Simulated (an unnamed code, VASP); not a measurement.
One calculation of W3O, two programs

```
W O
1.0
     4.83135    0.00000    0.00000
     0.00000    4.83135    0.00000
     0.00000    0.00000    4.83135
W O
6 2
Direct
  0.49976 0.75000 0.00000
  0.00024 0.49976 0.75000
  0.25000 0.00024 0.50000
  0.49976 0.25000 0.00000
  0.00024 0.49976 0.25000
  0.75000 0.00024 0.50000
  0.49049 0.49049 0.50000
  0.00951 0.00951 0.00000
```

Change from the starting cell: mode 1 (-297.1 1/cm) frozen in, largest displacement +0.065 Å.

Alike in both runs: task single point; functional PBEsol; k mesh 8 × 8 × 8; occupations gaussian, width 0.15 eV; no spin polarisation.

|  | VASP | unnamed code |
| --- | --- | --- |
| version | VASP 6.6.1 | unnamed code |
| potentials or method | VASP PAW PBE potentials, release 64 (W_sv, O) | scalar-relativistic, plane waves, PAW |
| plane-wave cutoff (eV) | 520 | 420 |
| valence electrons in the cell | 96 | 96 |

VASP gave:

| Quantity | Value |
| --- | --- |
| gap on the k mesh at the Fermi level (eV) | none |
| pressure (GPa) | 1.0 |
| traceless stress, the component that is largest in VASP (GPa) | 0.07 |
| rms of the force components (eV/Å) | 0.101 |

Question: Estimate the unnamed code's values.

Answer: gap on the k mesh at the Fermi level (eV): none; pressure (GPa): 0.0; traceless stress, the component that is largest in VASP (GPa): 0.07; rms of the force components (eV/Å): 0.105.

VASP's potentials were made for PBE, not for PBEsol. Atom by atom the forces differ by 0.004 eV/Å (rms over components). A gap of «none» marks a metal or a gap that the smearing closes. With one functional, cell and mesh, what is left measures potentials, basis and numerics.

Spin-orbit coupling is off throughout.

Time and hardware:

- unnamed code: 25 s of wall time on 2 threads of an Intel Xeon at 2.7 GHz, started by `dft run input.yaml --threads 2 --pin off --max-ram 5120MiB --backend cpu --events-out ev --progress --plain --runs-dir out`.

Each run was timed once on a host shared with other jobs, which can slow it. A run may also have computed things that aren't shown. The unnamed code was a development build. These times show the scale of the cost.
